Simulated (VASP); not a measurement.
# TiO2 (P4_2/mnm) in VASP: notebook

The runs below take TiO2 through single point, with PBEsol, r2SCAN.

Program: VASP 6.6.1. These are calculated values, not measurements. Logs are shortened: lines on timing, memory, paths and dates and some standing lists are left out, and cuts for length are marked.

## Step 1: The cell of the first run

It takes space group P4_2/mnm (No. 136, tetragonal). The conventional cell has a = 4.591 Å, b = 4.591 Å, c = 2.941 Å, α = 90.00°, β = 90.00°, γ = 90.00°. Within 2.6 Å of Ti (site symmetry mmm) lie 6 O at 1.94 to 1.98 Å. Within 2.6 Å of O (site symmetry m2m) lie 3 Ti at 1.94 to 1.98 Å and 1 O at 2.54 Å.

## Step 2: Single point, PBEsol

Contents of INCAR:

```
SYSTEM = TiO2
PREC     = Accurate       ! precision mode
ENCUT    = 520            ! plane-wave cutoff, eV
EDIFF    = 1E-6           ! SCF threshold, eV
ISMEAR   = -1             ! smearing method
SIGMA    = 0.05           ! smearing width, eV
LREAL    = .FALSE.        ! projectors in reciprocal space
LASPH    = .TRUE.         ! aspherical terms in the spheres
NELM     = 120            ! most SCF steps
ALGO     = Normal         ! electronic algorithm
ISIF     = 2              ! what is computed and relaxed
LWAVE    = .FALSE.        ! write WAVECAR
LCHARG   = .FALSE.        ! write CHGCAR
GGA      = PS             ! functional
NBANDS   = 33             ! bands
GGA_COMPAT= .FALSE.
```

Contents of KPOINTS:

```
regular mesh
0
G
  5 5 4
  0 0 0
```

Contents of POSCAR:

```
TiO2
1.0
    4.5914140000      0.0000000000      0.0000000000
    0.0000000000      4.5914140000      0.0000000000
    0.0000000000      0.0000000000      2.9411390856
Ti O
2 4
Direct
    0.0000000000      0.0000000000      0.0000000000
    0.5000000000      0.5000000000      0.5000000000
    0.3044860000      0.3044860000      0.0000000000
    0.6955140000      0.6955140000      0.0000000000
    0.1955140000      0.8044860000      0.5000000000
    0.8044860000      0.1955140000      0.5000000000
```

Potentials or basis: VASP PAW PBE potentials, release 64 (Ti_sv, O).

Run with:

```sh
$ cat potpaw_PBE.64/Ti_sv/POTCAR potpaw_PBE.64/O/POTCAR > POTCAR
$ mpirun -np 1 vasp_std > vasp.out
```

OUTCAR:

```text
SYSTEM = TiO2
   PREC = Accurate
   ENCUT = 520
   EDIFF = 1E-6
   ISMEAR = -1
   LREAL = .FALSE.
   LASPH = .TRUE.
   NELM = 120
   ISIF = 2
   GGA = PS

 ion  position               nearest neighbor table
   1  0.000  0.000  0.000-   5 1.94   6 1.94   5 1.94   6 1.94   3 1.98   4 1.98
   2  0.500  0.500  0.500-   3 1.94   4 1.94   3 1.94   4 1.94   5 1.98   6 1.98
   3  0.304  0.304  0.000-   2 1.94   2 1.94   1 1.98
   4  0.696  0.696  0.000-   2 1.94   2 1.94   1 1.98
   5  0.196  0.804  0.500-   1 1.94   1 1.94   2 1.98
   6  0.804  0.196  0.500-   1 1.94   1 1.94   2 1.98

  LATTYP: Found a simple tetragonal cell.
 ALAT       =     4.5914140000
 C/A-ratio  =     0.6405737068

  Lattice vectors:

 A1 = (   4.5914140000,   0.0000000000,   0.0000000000)
 A2 = (   0.0000000000,   4.5914140000,   0.0000000000)
 A3 = (   0.0000000000,   0.0000000000,   2.9411390856)

Analysis of symmetry for initial positions (statically):
=====================================================================
 Subroutine PRICEL returns:
 Original cell was already a primitive cell.

 Routine SETGRP: Setting up the symmetry group for a
 simple tetragonal supercell.

 Subroutine GETGRP returns: Found 16 space group operations
 (whereof  8 operations were pure point group operations)
 out of a pool of 16 trial point group operations.

The static configuration has the point symmetry D_2h.
 The point group associated with its full space group is D_4h.

Analysis of symmetry for dynamics (positions and initial velocities):
=====================================================================
 Subroutine PRICEL returns:
 Original cell was already a primitive cell.

 Routine SETGRP: Setting up the symmetry group for a
 simple tetragonal supercell.

 Subroutine GETGRP returns: Found 16 space group operations
 (whereof  8 operations were pure point group operations)
 out of a pool of 16 trial point group operations.

The dynamic configuration has the point symmetry D_2h.
 The point group associated with its full space group is D_4h.

 Subroutine INISYM returns: Found 16 space group operations
 (whereof  8 operations are pure point group operations),
 and found     1 'primitive' translations

----------------------------------------------------------------------------------------

                                     Primitive cell

  volume of cell :      62.0024

  direct lattice vectors                    reciprocal lattice vectors
     4.591414000  0.000000000  0.000000000     0.217797829  0.000000000  0.000000000
     0.000000000  4.591414000  0.000000000     0.000000000  0.217797829  0.000000000
     0.000000000  0.000000000  2.941139086     0.000000000  0.000000000  0.340004322

  length of vectors
     4.591414000  4.591414000  2.941139086     0.217797829  0.217797829  0.340004322

  position of ions in fractional coordinates (direct lattice)
     0.000000000  0.000000000  0.000000000
     0.500000000  0.500000000  0.500000000
     0.304486000  0.304486000  0.000000000
     0.695514000  0.695514000  0.000000000
     0.195514000  0.804486000  0.500000000
     0.804486000  0.195514000  0.500000000

  ion indices of the primitive-cell ions
   primitive index   ion index
                 1           1
                 2           2
                 3           3
                 4           4
                 5           5
                 6           6

----------------------------------------------------------------------------------------

 KPOINTS: regular mesh

Automatic generation of k-mesh.
 Grid dimensions read from file:
 generate k-points for:    5    5    4

 Generating k-lattice:

  Cartesian coordinates                     Fractional coordinates (reciprocal lattice)
     0.043559566  0.000000000  0.000000000     0.200000000  0.000000000  0.000000000
     0.000000000  0.043559566  0.000000000     0.000000000  0.200000000  0.000000000
     0.000000000  0.000000000  0.085001080     0.000000000  0.000000000  0.250000000

  Length of vectors
     0.043559566  0.043559566  0.085001080

  Shift w.r.t. Gamma in fractional coordinates (k-lattice)
     0.000000000  0.000000000  0.000000000

 Subroutine IBZKPT returns following result:
 ===========================================

 Found     18 irreducible k-points:

 Following reciprocal coordinates:
            Coordinates               Weight
  0.000000  0.000000  0.000000      1.000000
  0.200000  0.000000  0.000000      4.000000
  0.400000  0.000000  0.000000      4.000000
  0.200000  0.200000  0.000000      4.000000
  0.400000  0.200000  0.000000      8.000000
  0.400000  0.400000  0.000000      4.000000
[... 10 lines left out ...]
  0.400000  0.200000  0.500000      8.000000
  0.400000  0.400000  0.500000      4.000000
   k-points           NKPTS =     18   k-points in BZ     NKDIM =     18   number of bands    NBANDS=     33
   number of dos      NEDOS =    301   number of ions     NIONS =      6
   total plane-waves  NPLWV =  31104
   dimension x,y,z NGX =    36 NGY =   36 NGZ =   24
   dimension x,y,z NGXF=    72 NGYF=   72 NGZF=   48
   ions per type =               2   4
   NGX,Y,Z   is equivalent  to a cutoff of  13.03, 13.03, 13.57 a.u.
   NGXF,Y,Z  is equivalent  to a cutoff of  26.07, 26.07, 27.13 a.u.
 SYSTEM =  TiO2
   PREC   = accura    normal or accurate (medium, high low for compatibility)
   ISTART =      0    job   : 0-new  1-cont  2-samecut
   ICHARG =      2    charge: 1-file 2-atom 10-const
   ISPIN  =      1    spin polarized calculation?
   LNONCOLLINEAR =      F non collinear calculations
   LSORBIT =      F    spin-orbit coupling
   LASPH  =      T    aspherical Exc in radial PAW
   ENCUT  =  520.0 eV  38.22 Ry    6.18 a.u.   8.54  8.54  5.47*2*pi/ulx,y,z
   NELM   =    120;   NELMIN=  2; NELMDL= -5     # of ELM steps
   EDIFF  = 0.1E-05   stopping-criterion for ELM
   LREAL  =      F    real-space projection
   EDIFFG = 0.1E-04   stopping-criterion for IOM
   NSW    =      0    number of steps for IOM
   IBRION =     -1    ionic relax: 0-MD 1-quasi-New 2-CG
   NFREE  =      0    steps in history (QN), initial steepest desc. (CG)
   ISIF   =      2    stress and relaxation
   ISYM   =      2    0-nonsym 1-usesym 2-fastsym
   POTIM  = 0.5000    time-step for ionic-motion
   TEBEG  =    0.0;   TEEND  =   0.0 temperature during run
   PSTRESS=    0.0 pullay stress
   NELECT =      48.0000    total number of electrons
   NUPDOWN=      -1.0000    fix difference up-down
   EMIN   =  10.00;   EMAX   =-10.00  energy-range for DOS
   EFERMI =   0.00;   METHOD = LEGACY
   ISMEAR =    -1;   SIGMA  =   0.05  broadening in eV -4-tet -1-fermi 0-gaus
   EFERMI_NEDOS =   21; number of points for ismear=-14 and -15
   IALGO  =     38    algorithm
   IMIX   =      4    mixing-type and parameters
     AMIX     =   0.40;   BMIX     =  1.00
     AMIX_MAG =   1.60;   BMIX_MAG =  1.00
  volume/ion in A,a.u.               =      10.33        69.74
  Fermi-wavevector in a.u.,A,eV,Ry     =   1.503208  2.840651 30.744192  2.259634
  Thomas-Fermi vector in A             =   2.614348
   LORBIT       =      0    0 simple, 1 ext, 2 COOP (PROOUT), +10 PAW based schemes
   GGA     = PS    functional components
   LHFCALC =     F    Hartree Fock is set to
   AEXX    =    0.0000 exact exchange contribution
   IVDW    =     0    specifies the selected vdW correction
   LEPSILON=     F    determine dielectric tensor
   LRPA    =     F    only Hartree local field effects (RPA)
 non-spin polarized calculation
  energy-cutoff  :      520.00
  volume of cell :       62.00
 maximum number of plane-waves:      1683
 NGX is ok and might be reduce to    36

 number of electron      48.0000020 magnetization

 Free energy of the ion-electron system (eV)
  ---------------------------------------------------
  ext. energy  EPLUGINS =         0.00000000
  ---------------------------------------------------
  free energy    TOTEN  =       -56.08357905 eV

  energy without entropy =      -56.08357905  energy(sigma->0) =      -56.08357905

 E-fermi :   5.6836     XC(G=0): -11.7380

 val. band max:        4.7978425799   @ k =   0.0000   0.0000   0.0000
 cond. band min:       6.6307015846   @ k =   0.0000   0.0000   0.0000
 fundamental gap:      1.8328590047
 Fermi energy:         5.6835712043

 k-point     1 :       0.0000    0.0000    0.0000
  band No.  band energies     occupation
      1     -51.8363      2.00000
      2     -51.8180      2.00000
      3     -28.2670      2.00000
      4     -28.2670      2.00000
      5     -28.0921      2.00000
      6     -28.0921      2.00000
[... 25 lines left out ...]
     32      11.5103      0.00000
     33      11.5693      0.00000

 k-point     2 :       0.2000    0.0000    0.0000
  band No.  band energies     occupation
      1     -51.8345      2.00000
      2     -51.8197      2.00000
      3     -28.2538      2.00000
      4     -28.2526      2.00000
      5     -28.1081      2.00000
      6     -28.1069      2.00000
[... 25 lines left out ...]
     32      11.3774      0.00000
     33      11.4041      0.00000

 k-point     3 :       0.4000    0.0000    0.0000
  band No.  band energies     occupation
      1     -51.8299      2.00000
      2     -51.8243      2.00000
      3     -28.2218      2.00000
      4     -28.2195      2.00000
      5     -28.1438      2.00000
      6     -28.1414      2.00000
[... 25 lines left out ...]
     32      11.1668      0.00000
     33      11.1972      0.00000

 k-point     4 :       0.2000    0.2000    0.0000
  band No.  band energies     occupation
      1     -51.8331      2.00000
      2     -51.8211      2.00000
      3     -28.2716      2.00000
      4     -28.2179      2.00000
      5     -28.1448      2.00000
      6     -28.0893      2.00000
[... 25 lines left out ...]
     32      11.1814      0.00000
     33      11.5069      0.00000

 k-point     5 :       0.4000    0.2000    0.0000
  band No.  band energies     occupation
      1     -51.8294      2.00000
      2     -51.8248      2.00000
      3     -28.2603      2.00000
      4     -28.2255      2.00000
      5     -28.1386      2.00000
      6     -28.1028      2.00000
[... 388 lines left out ...]
 k-point    16 :       0.2000    0.2000    0.5000
  band No.  band energies     occupation
      1     -51.7825      2.00000
      2     -51.7825      2.00000
      3     -28.5231      2.00000
      4     -28.5150      2.00000
      5     -28.1137      2.00000
      6     -28.1032      2.00000
[... 25 lines left out ...]
     32      10.6537      0.00000
     33      10.9542      0.00000

 k-point    17 :       0.4000    0.2000    0.5000
  band No.  band energies     occupation
      1     -51.7825      2.00000
      2     -51.7825      2.00000
      3     -28.5233      2.00000
      4     -28.5183      2.00000
      5     -28.1104      2.00000
      6     -28.1041      2.00000
[... 25 lines left out ...]
     32      10.2396      0.00000
     33      11.5394      0.00000

 k-point    18 :       0.4000    0.4000    0.5000
  band No.  band energies     occupation
      1     -51.7825      2.00000
      2     -51.7825      2.00000
      3     -28.5169      2.00000
      4     -28.5137      2.00000
      5     -28.1150      2.00000
      6     -28.1110      2.00000
[... 25 lines left out ...]
     32      10.8019      0.00000
     33      10.9403      0.00000

------------------------ aborting loop because EDIFF is reached ----------------------------------------

  FORCE on cell =-STRESS in cart. coord.  units (eV):
  Direction    XX          YY          ZZ          XY          YZ          ZX
  --------------------------------------------------------------------------------------
  -------------------------------------------------------------------------------------
  Total        0.1172710      0.1172710      0.3399447      0.0000000      0.0000000      0.0000000
  in kB        3.0303507      3.0303507      8.7843646      0.0000000      0.0000000      0.0000000
  external PRESSURE =       4.9483553 kB  Pullay stress =       0.0000000 kB

 VOLUME and BASIS-vectors are now :
 -----------------------------------------------------------------------------
  energy-cutoff  :      520.00
  volume of cell :       62.00
      direct lattice vectors                 reciprocal lattice vectors
     4.591414000  0.000000000  0.000000000     0.217797829  0.000000000  0.000000000
     0.000000000  4.591414000  0.000000000     0.000000000  0.217797829  0.000000000
     0.000000000  0.000000000  2.941139086     0.000000000  0.000000000  0.340004322

 POSITION                                       TOTAL-FORCE (eV/Angst)
 -----------------------------------------------------------------------------------
      0.00000      0.00000      0.00000         0.000000      0.000000      0.000000
      2.29571      2.29571      1.47057         0.000000      0.000000      0.000000
      1.39802      1.39802      0.00000        -0.020216     -0.020216      0.000000
      3.19339      3.19339      0.00000         0.020216      0.020216      0.000000
      0.89769      3.69373      1.47057         0.020216     -0.020216      0.000000
      3.69373      0.89769      1.47057        -0.020216      0.020216      0.000000
 -----------------------------------------------------------------------------------
    total drift:                                0.000000      0.000000      0.000000

  FREE ENERGIE OF THE ION-ELECTRON SYSTEM (eV)
  ---------------------------------------------------
  free  energy   TOTEN  =       -56.0835790507 eV

  energy  without entropy=      -56.0835790497  energy(sigma->0) =      -56.08357905
```

It took 36 s on 1 thread of Intel Xeon (Emerald Rapids), shared host; peak memory 0.18 GiB.

Results:

```
Free energy            : -56.0836 eV
Pressure               : 0.5 GPa
Largest force          : 0.029 eV/Å
Band gap on the k mesh : 1.83 eV
```

Forces on the atoms (eV/Å):
```
Ti   0.000  0.000  0.000
Ti   0.000  0.000  0.000
O   -0.020 -0.020  0.000
O    0.020  0.020  0.000
O    0.020 -0.020  0.000
O   -0.020  0.020  0.000
```

Levels at points of the mesh, in eV from the valence-band top:
```csv
k point,band 20,band 21,band 22,band 23,band 24,band 25,band 26,band 27,band 28,band 29
"(0.00, 0.00, 0.00)",-1.97,-0.69,-0.45,-0.45,0.00,1.83,2.12,2.41,2.50,2.50
"(0.00, 0.00, 0.50)",-2.81,-2.43,-2.43,-1.45,-1.45,2.98,2.98,3.22,3.22,3.69
```

Caveat: the k points lie up to 0.53 Å⁻¹ apart; the PAW data sets were made with another functional, which shifts forces and pressure a little.

(Part 1 of 2 ends here.)
